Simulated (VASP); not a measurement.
# Sn3C2 (P4mm) in VASP: single point with PBE

Aim: the single point of Sn3C2 with PBE.

All numbers are computed with VASP 6.6.1; they aren't measurements. Logs are shortened: lines on timing, memory, paths and dates and some standing lists are left out, and cuts for length are marked.

## 1. The cell of the first run

It takes space group P4mm (No. 99, tetragonal). The conventional cell has a = 4.517 Å, b = 4.517 Å, c = 5.453 Å, α = 90.00°, β = 90.00°, γ = 90.00°. Within 3.0 Å of Sn (site symmetry 2mm) lie 4 C at 2.27 to 2.38 Å. Sn (site symmetry 4mm) has 1 C at 2.18 Å within 2.9 Å. C (site symmetry 4mm) has 5 Sn at 2.18 to 2.38 Å within 2.9 Å. Within 3.0 Å of C (site symmetry 4mm) lie 4 Sn at 2.27 Å.

The cell was generated, and may not be a known phase.

## 2. Single point, PBE

Input file INCAR:

```
SYSTEM = Sn3C2
ALGO = Normal
EDIFF = 1E-6
ENCUT = 600
GGA = PE
GGA_COMPAT = .False.
ISIF = 2
ISMEAR = 0
LASPH = .True.
LCHARG = .False.
LREAL = .False.
LWAVE = .False.
NBANDS = 33
NELM = 120
PREC = Accurate
SIGMA = 0.2
```

Input file KPOINTS:

```
k-points
0
Gamma
  4 4 3
  0 0 0
```

Input file POSCAR:

```
Sn3C2
1.0
    4.5170491078      0.0000000000      0.0000000000
    0.0000000000      4.5170491078      0.0000000000
    0.0000000000      0.0000000000      5.4528691869
Sn C
3 2
Direct
    0.5000000000      0.0000000000      0.9990685601
    0.0000000000      0.5000000000      0.9990685601
    0.0000000000      0.0000000000      0.4614175710
    0.0000000000      0.0000000000      0.8607735245
    0.5000000000      0.5000000000     -0.0503282958
```

Potentials or basis: VASP PAW PBE potentials, release 64 (Sn_d, C).

The run is started by

```sh
cat potpaw_PBE.64/Sn_d/POTCAR potpaw_PBE.64/C/POTCAR > POTCAR
mpirun -np 1 vasp_std > vasp.out
```

OUTCAR:

```text
SYSTEM = Sn3C2
   EDIFF = 1E-6
   ENCUT = 600
   GGA = PE
   ISIF = 2
   ISMEAR = 0
   LASPH = .True.
   LREAL = .False.
   NELM = 120
   PREC = Accurate

 ion  position               nearest neighbor table
   1  0.500  0.000  0.999-   5 2.27   5 2.27   4 2.38   4 2.38   2 3.19   2 3.19   2 3.19   2 3.19
                             3 3.38   3 3.38   3 3.70   3 3.70
   2  0.000  0.500  0.999-   5 2.27   5 2.27   4 2.38   4 2.38   1 3.19   1 3.19   1 3.19   1 3.19
                             3 3.38   3 3.38   3 3.70   3 3.70
   3  0.000  0.000  0.461-   4 2.18   2 3.38   1 3.38   2 3.38   1 3.38   2 3.70   2 3.70   1 3.70
                             1 3.70
   4  0.000  0.000  0.861-   3 2.18   2 2.38   1 2.38   2 2.38   1 2.38
   5  0.500  0.500  0.950-   1 2.27   2 2.27   1 2.27   2 2.27

  LATTYP: Found a simple tetragonal cell.
 ALAT       =     4.5170491078
 C/A-ratio  =     1.2071750952

  Lattice vectors:

 A1 = (   4.5170491078,   0.0000000000,   0.0000000000)
 A2 = (   0.0000000000,   4.5170491078,   0.0000000000)
 A3 = (   0.0000000000,   0.0000000000,   5.4528691869)

Analysis of symmetry for initial positions (statically):
=====================================================================
 Subroutine PRICEL returns:
 Original cell was already a primitive cell.

 Routine SETGRP: Setting up the symmetry group for a
 simple tetragonal supercell.

 Subroutine GETGRP returns: Found  8 space group operations
 (whereof  8 operations were pure point group operations)
 out of a pool of 16 trial point group operations.

The static configuration has the point symmetry C_4v.

Analysis of symmetry for dynamics (positions and initial velocities):
=====================================================================
 Subroutine PRICEL returns:
 Original cell was already a primitive cell.

 Routine SETGRP: Setting up the symmetry group for a
 simple tetragonal supercell.

 Subroutine GETGRP returns: Found  8 space group operations
 (whereof  8 operations were pure point group operations)
 out of a pool of 16 trial point group operations.

The dynamic configuration has the point symmetry C_4v.

 Subroutine INISYM returns: Found  8 space group operations
 (whereof  8 operations are pure point group operations),
 and found     1 'primitive' translations

----------------------------------------------------------------------------------------

                                     Primitive cell

  volume of cell :     111.2589

  direct lattice vectors                    reciprocal lattice vectors
     4.517049108  0.000000000  0.000000000     0.221383469  0.000000000  0.000000000
     0.000000000  4.517049108  0.000000000     0.000000000  0.221383469  0.000000000
     0.000000000  0.000000000  5.452869187     0.000000000  0.000000000  0.183389692

  length of vectors
     4.517049108  4.517049108  5.452869187     0.221383469  0.221383469  0.183389692

  position of ions in fractional coordinates (direct lattice)
     0.500000000  0.000000000  0.999068560
     0.000000000  0.500000000  0.999068560
     0.000000000  0.000000000  0.461417571
     0.000000000  0.000000000  0.860773524
     0.500000000  0.500000000  0.949671704

  ion indices of the primitive-cell ions
   primitive index   ion index
                 1           1
                 2           2
                 3           3
                 4           4
                 5           5

----------------------------------------------------------------------------------------

 KPOINTS: k-points

Automatic generation of k-mesh.
 Grid dimensions read from file:
 generate k-points for:    4    4    3

 Generating k-lattice:

  Cartesian coordinates                     Fractional coordinates (reciprocal lattice)
     0.055345867  0.000000000  0.000000000     0.250000000  0.000000000  0.000000000
     0.000000000  0.055345867  0.000000000     0.000000000  0.250000000  0.000000000
     0.000000000  0.000000000  0.061129897     0.000000000  0.000000000  0.333333333

  Length of vectors
     0.055345867  0.055345867  0.061129897

  Shift w.r.t. Gamma in fractional coordinates (k-lattice)
     0.000000000  0.000000000  0.000000000

 Subroutine IBZKPT returns following result:
 ===========================================

 Found     12 irreducible k-points:

 Following reciprocal coordinates:
            Coordinates               Weight
  0.000000  0.000000  0.000000      1.000000
  0.250000  0.000000  0.000000      4.000000
  0.500000  0.000000  0.000000      2.000000
  0.250000  0.250000  0.000000      4.000000
  0.500000  0.250000  0.000000      4.000000
  0.500000  0.500000  0.000000      1.000000
  0.000000  0.000000  0.333333      2.000000
  0.250000  0.000000  0.333333      8.000000
  0.500000  0.000000  0.333333      4.000000
  0.250000  0.250000  0.333333      8.000000
  0.500000  0.250000  0.333333      8.000000
  0.500000  0.500000  0.333333      2.000000
   k-points           NKPTS =     12   k-points in BZ     NKDIM =     12   number of bands    NBANDS=     33
   number of dos      NEDOS =    301   number of ions     NIONS =      5
   total plane-waves  NPLWV =  62208
   dimension x,y,z NGX =    36 NGY =   36 NGZ =   48
   dimension x,y,z NGXF=    72 NGYF=   72 NGZF=   96
   ions per type =               3   2
   NGX,Y,Z   is equivalent  to a cutoff of  13.25, 13.25, 14.63 a.u.
   NGXF,Y,Z  is equivalent  to a cutoff of  26.50, 26.50, 29.27 a.u.
 SYSTEM =  Sn3C2
   PREC   = accura    normal or accurate (medium, high low for compatibility)
   ISTART =      0    job   : 0-new  1-cont  2-samecut
   ICHARG =      2    charge: 1-file 2-atom 10-const
   ISPIN  =      1    spin polarized calculation?
   LNONCOLLINEAR =      F non collinear calculations
   LSORBIT =      F    spin-orbit coupling
   LASPH  =      T    aspherical Exc in radial PAW
   ENCUT  =  600.0 eV  44.10 Ry    6.64 a.u.   9.02  9.02 10.89*2*pi/ulx,y,z
   NELM   =    120;   NELMIN=  2; NELMDL= -5     # of ELM steps
   EDIFF  = 0.1E-05   stopping-criterion for ELM
   LREAL  =      F    real-space projection
   EDIFFG = 0.1E-04   stopping-criterion for IOM
   NSW    =      0    number of steps for IOM
   IBRION =     -1    ionic relax: 0-MD 1-quasi-New 2-CG
   NFREE  =      0    steps in history (QN), initial steepest desc. (CG)
   ISIF   =      2    stress and relaxation
   ISYM   =      2    0-nonsym 1-usesym 2-fastsym
   POTIM  = 0.5000    time-step for ionic-motion
   TEBEG  =    0.0;   TEEND  =   0.0 temperature during run
   PSTRESS=    0.0 pullay stress
   NELECT =      50.0000    total number of electrons
   NUPDOWN=      -1.0000    fix difference up-down
   EMIN   =  10.00;   EMAX   =-10.00  energy-range for DOS
   EFERMI =   0.00;   METHOD = LEGACY
   ISMEAR =     0;   SIGMA  =   0.20  broadening in eV -4-tet -1-fermi 0-gaus
   EFERMI_NEDOS =   21; number of points for ismear=-14 and -15
   IALGO  =     38    algorithm
   IMIX   =      4    mixing-type and parameters
     AMIX     =   0.40;   BMIX     =  1.00
     AMIX_MAG =   1.60;   BMIX_MAG =  1.00
  volume/ion in A,a.u.               =      22.25       150.16
  Fermi-wavevector in a.u.,A,eV,Ry     =   1.253968  2.369657 21.394301  1.572437
  Thomas-Fermi vector in A             =   2.387796
   LORBIT       =      0    0 simple, 1 ext, 2 COOP (PROOUT), +10 PAW based schemes
   GGA     = PE    functional components
   LHFCALC =     F    Hartree Fock is set to
   AEXX    =    0.0000 exact exchange contribution
   IVDW    =     0    specifies the selected vdW correction
   LEPSILON=     F    determine dielectric tensor
   LRPA    =     F    only Hartree local field effects (RPA)
 non-spin polarized calculation
 Gauss-broadening in eV      SIGMA  =   0.20
  energy-cutoff  :      600.00
  volume of cell :      111.26
 maximum number of plane-waves:      3752
   NGX = 19   NGY = 19   NGZ = 21

 number of electron      50.0000018 magnetization

 Free energy of the ion-electron system (eV)
  ---------------------------------------------------
  ext. energy  EPLUGINS =         0.00000000
  ---------------------------------------------------
  free energy    TOTEN  =       -23.13901442 eV

  energy without entropy =      -23.10086038  energy(sigma->0) =      -23.11993740

 E-fermi :   5.9839     XC(G=0):  -9.6037

 val. band max:        5.9048930201   @ k =   0.5000   0.2500   0.3333
 cond. band min:       6.2092193588   @ k =   0.2500   0.0000   0.3333
 fundamental gap:      0.3043263387
 Fermi energy:         5.9838503898

 k-point     1 :       0.0000    0.0000    0.0000
  band No.  band energies     occupation
      1     -15.6716      2.00000
      2     -15.6607      2.00000
      3     -15.5890      2.00000
      4     -15.5547      2.00000
      5     -15.5547      2.00000
      6     -15.5197      2.00000
[... 25 lines left out ...]
     32      11.0315      0.00000
     33      11.0315      0.00000

 k-point     2 :       0.2500    0.0000    0.0000
  band No.  band energies     occupation
      1     -15.6686      2.00000
      2     -15.6610      2.00000
      3     -15.5686      2.00000
      4     -15.5525      2.00000
      5     -15.5388      2.00000
      6     -15.4839      2.00000
[... 25 lines left out ...]
     32      11.6448      0.00000
     33      12.7286      0.00000

 k-point     3 :       0.5000    0.0000    0.0000
  band No.  band energies     occupation
      1     -15.6657      2.00000
      2     -15.6614      2.00000
      3     -15.5502      2.00000
      4     -15.5501      2.00000
      5     -15.5196      2.00000
      6     -15.4173      2.00000
[... 25 lines left out ...]
     32      12.3367      0.00000
     33      12.7034      0.00000

 k-point     4 :       0.2500    0.2500    0.0000
  band No.  band energies     occupation
      1     -15.6653      2.00000
      2     -15.6616      2.00000
      3     -15.5573      2.00000
      4     -15.5399      2.00000
      5     -15.5343      2.00000
      6     -15.4854      2.00000
[... 241 lines left out ...]
     32      12.2138      0.00000
     33      12.4667      0.00000

 k-point    11 :       0.5000    0.2500    0.3333
  band No.  band energies     occupation
      1     -15.6632      2.00000
      2     -15.6628      2.00000
      3     -15.5599      2.00000
      4     -15.5270      2.00000
      5     -15.5245      2.00000
      6     -15.4495      2.00000
[... 25 lines left out ...]
     32      11.3206      0.00000
     33      12.4730      0.00000

 k-point    12 :       0.5000    0.5000    0.3333
  band No.  band energies     occupation
      1     -15.6639      2.00000
      2     -15.6608      2.00000
      3     -15.5664      2.00000
      4     -15.5262      2.00000
      5     -15.5262      2.00000
      6     -15.4716      2.00000
[... 25 lines left out ...]
     32      11.9604      0.00000
     33      11.9605      0.00000

------------------------ aborting loop because EDIFF is reached ----------------------------------------

  FORCE on cell =-STRESS in cart. coord.  units (eV):
  Direction    XX          YY          ZZ          XY          YZ          ZX
  --------------------------------------------------------------------------------------
  -------------------------------------------------------------------------------------
  Total        0.3232726      0.3232726     -0.0078267      0.0000000      0.0000000      0.0000000
  in kB        4.6552688      4.6552688     -0.1127086      0.0000000      0.0000000      0.0000000
  external PRESSURE =       3.0659430 kB  Pullay stress =       0.0000000 kB

 VOLUME and BASIS-vectors are now :
 -----------------------------------------------------------------------------
  energy-cutoff  :      600.00
  volume of cell :      111.26
      direct lattice vectors                 reciprocal lattice vectors
     4.517049108  0.000000000  0.000000000     0.221383469  0.000000000  0.000000000
     0.000000000  4.517049108  0.000000000     0.000000000  0.221383469  0.000000000
     0.000000000  0.000000000  5.452869187     0.000000000  0.000000000  0.183389692

 POSITION                                       TOTAL-FORCE (eV/Angst)
 -----------------------------------------------------------------------------------
      2.25852      0.00000      5.44779         0.000000      0.000000      0.013304
      0.00000      2.25852      5.44779         0.000000      0.000000      0.013304
      0.00000      0.00000      2.51605         0.000000      0.000000     -0.019189
      0.00000      0.00000      4.69369         0.000000      0.000000      0.022467
      2.25852      2.25852      5.17844         0.000000     -0.000000     -0.029886
 -----------------------------------------------------------------------------------
    total drift:                                0.000000     -0.000000     -0.000153

  FREE ENERGIE OF THE ION-ELECTRON SYSTEM (eV)
  ---------------------------------------------------
  free  energy   TOTEN  =       -23.1390144216 eV

  energy  without entropy=      -23.1008603793  energy(sigma->0) =      -23.11993740
```

Run time: 56 s. Hardware: 1 thread of Intel Xeon 8481C, shared host; peak memory 0.25 GiB.

What came out:

```yaml
Free_energy: -23.1390 eV
Pressure: 0.3 GPa
Largest_force: 0.030 eV/Å
Band_gap_on_the_k_mesh: zero (bands 25 and 26 overlap by 1.04 eV)
```

Forces on the atoms (eV/Å):
```
Sn   0.000  0.000  0.013
Sn   0.000  0.000  0.013
Sn   0.000  0.000 -0.019
C    0.000  0.000  0.022
C    0.000  0.000 -0.030
```

Levels at points of the mesh, in eV from the Fermi level:
| k point | band 22 | band 23 | band 24 | band 25 | band 26 | band 27 | band 28 | band 29 |
| --- | --- | --- | --- | --- | --- | --- | --- | --- |
| (0.00, 0.00, 0.00) | -3.96 | -1.51 | -1.51 | -0.99 | 0.84 | 1.97 | 1.97 | 2.64 |
| (0.50, 0.00, 0.00) | -3.56 | -3.12 | -2.35 | -0.35 | 1.62 | 2.10 | 2.34 | 2.99 |
| (0.50, 0.50, 0.00) | -1.03 | -1.03 | -0.76 | -0.39 | -0.39 | 1.86 | 1.86 | 3.18 |

Caveat: the k points lie up to 0.38 Å⁻¹ apart, too coarse for converged energies and pressures of a metal; spin-orbit coupling is left out, which moves the levels of the heavy elements.

The gap in the log of VASP goes by the Fermi energy; the results here count the filled bands.